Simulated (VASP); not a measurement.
Here is a VASP 6.6.1 calculation.

Contents of INCAR:

```
PREC = Accurate
ENCUT = 500
EDIFF = 1E-6
ISMEAR = 0
SIGMA = 0.05
LREAL = F
LASPH = T
NELM = 120
ALGO = Normal
ISIF = 2
LWAVE = F
LCHARG = F
GGA = PS
NBANDS = 20
GGA_COMPAT = F
```

File KPOINTS:

```
regular mesh
0
Gamma
  10 10 10
```

Contents of POSCAR:

```
PbSe2
1.0
    2.0525517140      1.1850412846      5.6842763185
   -2.0525517140      1.1850412846      5.6842763185
    0.0000000000     -2.3700825692      5.6842763185
Pb Se
1 2
Direct
    0.0000000000      0.0000000000      0.0000000000
    0.2316299916      0.2316299916      0.2316299916
    0.7683700084      0.7683700084      0.7683700084
```

Potentials or basis: VASP PAW PBE potentials, release 64 (Pb_d, Se).

Launch:

```sh
$ cat potpaw_PBE.64/Pb_d/POTCAR potpaw_PBE.64/Se/POTCAR > POTCAR
$ mpirun -np 1 vasp_std > vasp.out
```

(1) Estimate the largest force.

(2) Predict the band gap on the k mesh.

## Answers

(1) 0.021 eV/Å.

(2) zero (bands 13 and 14 overlap by 0.78 eV).

Caveat: semilocal functionals underestimate gaps, so a narrow gap can read as zero; the PAW data sets were made with another functional, which shifts forces and pressure a little; spin-orbit coupling is left out, which moves the levels of the heavy elements.

Run time: the PBEsol single point behind this (3 atoms in its input) took 9.2 min (wall time) on one MPI rank of Intel Xeon 8259CL. The host was shared with other jobs.
